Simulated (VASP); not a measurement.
# HCl (I4/mmm) in VASP: notebook

HCl is run at these levels: PBE+D3(BJ); tasks: single point.

Program: VASP 6.6.1. These are calculated values, not measurements. Logs are shortened: lines on timing, memory, paths and dates and some standing lists are left out, and cuts for length are marked.

### 1 The cell of the first run

The structure is tetragonal, space group I4/mmm (No. 139). Conventional cell: a = 3.871 Å, b = 3.871 Å, c = 5.667 Å, α = 90.00°, β = 90.00°, γ = 90.00°. Within 3.6 Å of H (site symmetry 4/mmm) lie 6 Cl at 2.74 to 2.83 Å. Cl (site symmetry 4/mmm) has 6 H at 2.74 to 2.83 Å within 3.6 Å.

### 2 Single point, PBE+D3(BJ) (strain +0.0350 x Voigt [1, 0, 0, 0, 0, 0])

File INCAR:

```
SYSTEM = HCl
ALGO     = Fast           ! electronic algorithm
EDIFF    = 1E-7           ! SCF threshold, eV
ENCUT    = 520            ! plane-wave cutoff, eV
GGA      = PE             ! functional
ISIF     = 2              ! what is computed and relaxed
ISMEAR   = 0              ! smearing method
IVDW     = 12             ! dispersion correction
LASPH    = .TRUE.         ! aspherical terms in the spheres
LCHARG   = .FALSE.        ! write CHGCAR
LREAL    = .FALSE.        ! projectors in reciprocal space
LWAVE    = .FALSE.        ! write WAVECAR
NBANDS   = 11             ! bands
NELM     = 100            ! most SCF steps
PREC     = Accurate       ! precision mode
SIGMA    = 0.15           ! smearing width, eV
```

File KPOINTS:

```
k-points
0
G
  16 16 16
  0 0 0
```

File POSCAR:

```
HCl
1.0
    0.0000000000      2.7375000000      2.7375000000
    2.8333125000      0.0000000000      2.7375000000
    2.8333125000      2.7375000000      0.0000000000
H Cl
1 1
Direct
    0.0000000000      0.0000000000      0.0000000000
    0.5000000000      0.5000000000      0.5000000000
```

Potentials or basis: VASP PAW PBE potentials, release 64 (H, Cl).

On the command line:

```
$ cat potpaw_PBE.64/H/POTCAR potpaw_PBE.64/Cl/POTCAR > POTCAR
$ mpirun -np 1 vasp_std > vasp.out
```

OUTCAR:

```text
SYSTEM = HCl
   EDIFF = 1E-7
   ENCUT = 520
   GGA = PE
   ISIF = 2
   ISMEAR = 0
   IVDW = 12
   LASPH = .TRUE.
   LREAL = .FALSE.
   NELM = 100
   PREC = Accurate
 IVDW          = 12

 ion  position               nearest neighbor table
   1  0.000  0.000  0.000-
   2  0.500  0.500  0.500-

  LATTYP: Found a body centered tetragonal cell.
 ALAT       =     3.8714096270
 C/A-ratio  =     1.4637110371

  Lattice vectors:

 A1 = (   2.8333125000,   0.0000000000,   2.7375000000)
 A2 = (   2.8333125000,   0.0000000000,  -2.7375000000)
 A3 = (  -2.8333125000,   2.7375000000,   0.0000000000)

Analysis of symmetry for initial positions (statically):
=====================================================================
 Subroutine PRICEL returns:
 Original cell was already a primitive cell.

 Routine SETGRP: Setting up the symmetry group for a
 body centered tetragonal supercell.

 Subroutine GETGRP returns: Found 16 space group operations
 (whereof 16 operations were pure point group operations)
 out of a pool of 16 trial point group operations.

The static configuration has the point symmetry D_4h.

Analysis of symmetry for dynamics (positions and initial velocities):
=====================================================================
 Subroutine PRICEL returns:
 Original cell was already a primitive cell.

 Routine SETGRP: Setting up the symmetry group for a
 body centered tetragonal supercell.

 Subroutine GETGRP returns: Found 16 space group operations
 (whereof 16 operations were pure point group operations)
 out of a pool of 16 trial point group operations.

The dynamic configuration has the point symmetry D_4h.

 Subroutine INISYM returns: Found 16 space group operations
 (whereof 16 operations are pure point group operations),
 and found     1 'primitive' translations

----------------------------------------------------------------------------------------

                                     Primitive cell

  volume of cell :      42.4652

  direct lattice vectors                    reciprocal lattice vectors
     0.000000000  2.737500000  2.737500000    -0.176471886  0.182648402  0.182648402
     2.833312500  0.000000000  2.737500000     0.176471886 -0.182648402  0.182648402
     2.833312500  2.737500000  0.000000000     0.176471886  0.182648402 -0.182648402

  length of vectors
     3.871409627  3.939741866  3.939741866     0.312830951  0.312830951  0.312830951

  position of ions in fractional coordinates (direct lattice)
     0.000000000  0.000000000  0.000000000
     0.500000000  0.500000000  0.500000000

  ion indices of the primitive-cell ions
   primitive index   ion index
                 1           1
                 2           2

----------------------------------------------------------------------------------------

 KPOINTS: k-points

Automatic generation of k-mesh.
 Grid dimensions read from file:
 generate k-points for:   16   16   16

 Generating k-lattice:

  Cartesian coordinates                     Fractional coordinates (reciprocal lattice)
    -0.011029493  0.011415525  0.011415525     0.062500000 -0.000000000 -0.000000000
     0.011029493 -0.011415525  0.011415525     0.000000000  0.062500000  0.000000000
     0.011029493  0.011415525 -0.011415525     0.000000000  0.000000000  0.062500000

  Length of vectors
     0.019551934  0.019551934  0.019551934

  Shift w.r.t. Gamma in fractional coordinates (k-lattice)
     0.000000000  0.000000000  0.000000000

 Subroutine IBZKPT returns following result:
 ===========================================

 Found    349 irreducible k-points:

 Following reciprocal coordinates:
            Coordinates               Weight
  0.000000  0.000000  0.000000      1.000000
  0.062500  0.000000  0.000000      8.000000
  0.125000  0.000000  0.000000      8.000000
  0.187500 -0.000000 -0.000000      8.000000
  0.250000  0.000000  0.000000      8.000000
  0.312500  0.000000  0.000000      8.000000
[... 16 lines left out ...]
 -0.125000  0.062500 -0.000000     16.000000
 -0.062500  0.062500 -0.000000      8.000000
 [... further k-points ...]
   k-points           NKPTS =    349   k-points in BZ     NKDIM =    349   number of bands    NBANDS=     11
   number of dos      NEDOS =    301   number of ions     NIONS =      2
   total plane-waves  NPLWV =  27000
   dimension x,y,z NGX =    30 NGY =   30 NGZ =   30
   dimension x,y,z NGXF=    60 NGYF=   60 NGZF=   60
   ions per type =               1   1
   NGX,Y,Z   is equivalent  to a cutoff of  12.88, 12.66, 12.66 a.u.
   NGXF,Y,Z  is equivalent  to a cutoff of  25.77, 25.32, 25.32 a.u.
 SYSTEM =  HCl
   PREC   = accura    normal or accurate (medium, high low for compatibility)
   ISTART =      0    job   : 0-new  1-cont  2-samecut
   ICHARG =      2    charge: 1-file 2-atom 10-const
   ISPIN  =      1    spin polarized calculation?
   LNONCOLLINEAR =      F non collinear calculations
   LSORBIT =      F    spin-orbit coupling
   LASPH  =      T    aspherical Exc in radial PAW
   ENCUT  =  520.0 eV  38.22 Ry    6.18 a.u.   7.20  7.33  7.33*2*pi/ulx,y,z
   NELM   =    100;   NELMIN=  2; NELMDL= -5     # of ELM steps
   EDIFF  = 0.1E-06   stopping-criterion for ELM
   LREAL  =      F    real-space projection
   EDIFFG = 0.1E-05   stopping-criterion for IOM
   NSW    =      0    number of steps for IOM
   IBRION =     -1    ionic relax: 0-MD 1-quasi-New 2-CG
   NFREE  =      0    steps in history (QN), initial steepest desc. (CG)
   ISIF   =      2    stress and relaxation
   ISYM   =      2    0-nonsym 1-usesym 2-fastsym
   POTIM  = 0.5000    time-step for ionic-motion
   TEBEG  =    0.0;   TEEND  =   0.0 temperature during run
   PSTRESS=    0.0 pullay stress
   NELECT =       8.0000    total number of electrons
   NUPDOWN=      -1.0000    fix difference up-down
   EMIN   =  10.00;   EMAX   =-10.00  energy-range for DOS
   EFERMI =   0.00;   METHOD = LEGACY
   ISMEAR =     0;   SIGMA  =   0.15  broadening in eV -4-tet -1-fermi 0-gaus
   EFERMI_NEDOS =   21; number of points for ismear=-14 and -15
   IALGO  =     68    algorithm
   IMIX   =      4    mixing-type and parameters
     AMIX     =   0.40;   BMIX     =  1.00
     AMIX_MAG =   1.60;   BMIX_MAG =  1.00
  volume/ion in A,a.u.               =      21.23       143.28
  Fermi-wavevector in a.u.,A,eV,Ry     =   0.938485  1.773479 11.983382  0.880754
  Thomas-Fermi vector in A             =   2.065701
   LORBIT       =      0    0 simple, 1 ext, 2 COOP (PROOUT), +10 PAW based schemes
   GGA     = PE    functional components
   LHFCALC =     F    Hartree Fock is set to
   AEXX    =    0.0000 exact exchange contribution
   IVDW    =    12    specifies the selected vdW correction
   LEPSILON=     F    determine dielectric tensor
   LRPA    =     F    only Hartree local field effects (RPA)
 non-spin polarized calculation
 RMM-DIIS sequential band-by-band and
 Gauss-broadening in eV      SIGMA  =   0.15
  energy-cutoff  :      520.00
  volume of cell :       42.47
 maximum number of plane-waves:      1167
 NGX is ok and might be reduce to    30
   NGX = 15   NGY = 15   NGZ = 15

 number of electron       8.0000001 magnetization

 Free energy of the ion-electron system (eV)
  ---------------------------------------------------
  ext. energy  EPLUGINS =         0.00000000
  ---------------------------------------------------
  free energy    TOTEN  =        -2.79950840 eV

  energy without entropy =       -2.79611178  energy(sigma->0) =       -2.79781009

 E-fermi :  -2.3732     XC(G=0):  -7.4607

 val. band max:       -2.3810369629   @ k =   0.5000   0.4375  -0.0000
 cond. band min:      -2.3344923178   @ k =  -0.0625   0.4375   0.4375
 fundamental gap:      0.0465446451
 Fermi energy:        -2.3731689386

 k-point     1 :       0.0000    0.0000    0.0000
  band No.  band energies     occupation
      1     -15.4711      2.00000
      2      -2.6475      1.99030
      3      -2.5373      1.87833
      4      -2.5373      1.87833
      5      -2.4826      1.69768
      6       8.8099      0.00000
      7      10.0631      0.00000
      8      10.3156      0.00000
      9      10.3156      0.00000
     10      12.3108      0.00000
     11      12.6796      0.00000

 k-point     2 :       0.0625    0.0000    0.0000
  band No.  band energies     occupation
      1     -15.4594      2.00000
      2      -3.0762      2.00000
      3      -2.5424      1.88946
      4      -2.5061      1.78988
      5      -2.1097      0.01299
      6       8.7127      0.00000
      7       9.9910      0.00000
      8      10.2319      0.00000
      9      10.3552      0.00000
     10      11.9865      0.00000
     11      12.3029      0.00000

 k-point     3 :       0.1250    0.0000    0.0000
  band No.  band energies     occupation
      1     -15.4256      2.00000
      2      -3.5578      2.00000
      3      -2.5566      1.91634
      4      -2.5289      1.85795
      5      -1.6746      0.00000
      6       8.3395      0.00000
      7       9.8192      0.00000
      8      10.2017      0.00000
      9      10.4088      0.00000
     10      11.5851      0.00000
     11      11.7991      0.00000

 k-point     4 :       0.1875   -0.0000   -0.0000
  band No.  band energies     occupation
      1     -15.3740      2.00000
      2      -4.0179      2.00000
      3      -2.5776      1.94608
      4      -2.5629      1.92637
      5      -1.2848      0.00000
      6       7.7242      0.00000
      7       9.8527      0.00000
      8      10.0142      0.00000
      9      10.2582      0.00000
     10      11.5962      0.00000
     11      11.6906      0.00000

 k-point     5 :       0.2500    0.0000    0.0000
  band No.  band energies     occupation
      1     -15.3117      2.00000
      2      -4.4345      2.00000
      3      -2.6023      1.96922
      4      -2.6018      1.96891
      5      -0.9515      0.00000
      6       7.0700      0.00000
      7       9.5923      0.00000
      8       9.8910      0.00000
      9      10.1732      0.00000
     10      12.0125      0.00000
     11      12.0345      0.00000
[... 211 lines left out ...]
 k-point    21 :      -0.2500    0.0625    0.0000
  band No.  band energies     occupation
      1     -15.2841      2.00000
      2      -4.5387      2.00000
      3      -2.7026      1.99810
      4      -2.5910      1.95996
      5      -0.8693      0.00000
      6       6.9084      0.00000
      7       9.3007      0.00000
      8       9.5888      0.00000
      9      10.7796      0.00000
     10      11.7599      0.00000
     11      12.7608      0.00000

 k-point    22 :      -0.1875    0.0625   -0.0000
  band No.  band energies     occupation
      1     -15.3468      2.00000
      2      -4.1612      2.00000
      3      -2.6697      1.99483
      4      -2.5549      1.91338
      5      -1.1534      0.00000
      6       7.5073      0.00000
      7       9.3616      0.00000
      8       9.9950      0.00000
      9      10.7332      0.00000
     10      11.2200      0.00000
     11      12.3480      0.00000

 k-point    23 :      -0.1250    0.0625   -0.0000
  band No.  band energies     occupation
      1     -15.4016      2.00000
      2      -3.7494      2.00000
      3      -2.6310      1.98492
      4      -2.5271      1.85319
      5      -1.4862      0.00000
      6       8.1019      0.00000
      7       9.4572      0.00000
      8      10.3652      0.00000
      9      10.6388      0.00000
     10      10.9880      0.00000
     11      12.2965      0.00000

 k-point    24 :      -0.0625    0.0625   -0.0000
  band No.  band energies     occupation
      1     -15.4408      2.00000
      2      -3.3482      2.00000
      3      -2.5865      1.95566
      4      -2.5125      1.81108
      5      -1.8396      0.00000
      6       8.5238      0.00000
      7       9.7322      0.00000
      8      10.3349      0.00000
      9      10.4416      0.00000
     10      11.4128      0.00000
     11      12.4116      0.00000

 [... further k-points ...]

------------------------ aborting loop because EDIFF is reached ----------------------------------------

 Edisp (eV)   -0.19636

 E8    (eV) :    -0.0584

  FORCE on cell =-STRESS in cart. coord.  units (eV):
  Direction    XX          YY          ZZ          XY          YZ          ZX
  --------------------------------------------------------------------------------------
  -------------------------------------------------------------------------------------
  Total      -2.11583    -2.75180    -2.75180     0.00000     0.00000    -0.00000
  in kB     -79.82870  -103.82309  -103.82309     0.00000     0.00000    -0.00000
  external pressure =      -95.82 kB  Pullay stress =        0.00 kB

 VOLUME and BASIS-vectors are now :
 -----------------------------------------------------------------------------
  energy-cutoff  :      520.00
  volume of cell :       42.47
      direct lattice vectors                 reciprocal lattice vectors
     0.000000000  2.737500000  2.737500000    -0.176471886  0.182648402  0.182648402
     2.833312500  0.000000000  2.737500000     0.176471886 -0.182648402  0.182648402
     2.833312500  2.737500000  0.000000000     0.176471886  0.182648402 -0.182648402

 POSITION                                       TOTAL-FORCE (eV/Angst)
 -----------------------------------------------------------------------------------
      0.00000      0.00000      0.00000        -0.000000     -0.000000      0.000000
      2.83331      2.73750      2.73750         0.000000      0.000000     -0.000000
 -----------------------------------------------------------------------------------
    total drift:                                0.000000     -0.000000      0.000000

  FREE ENERGIE OF THE ION-ELECTRON SYSTEM (eV)
  ---------------------------------------------------
  free  energy   TOTEN  =        -2.9958727363 eV

  energy  without entropy=       -2.9924761201  energy(sigma->0) =       -2.99417443
```

Wall time 77 s (1 thread of Intel Xeon 6975P-C (Granite Rapids), shared host); peak memory 0.28 GiB.

Results:

- Free energy: -2.9959 eV
- Pressure: -9.6 GPa
- Band gap on the k mesh: zero (bands 4 and 5 overlap by 0.11 eV)
- Dispersion energy per atom: -0.098 eV

Stress tensor (GPa, compression positive):
```
 -7.98   0.00   0.00
  0.00 -10.38   0.00
  0.00   0.00 -10.38
```

Caveat: the cell differs from its parent crystal (strain +0.0350 x Voigt [1, 0, 0, 0, 0, 0]); the cell stands under tension.

(Continued in part 2 of 2.)
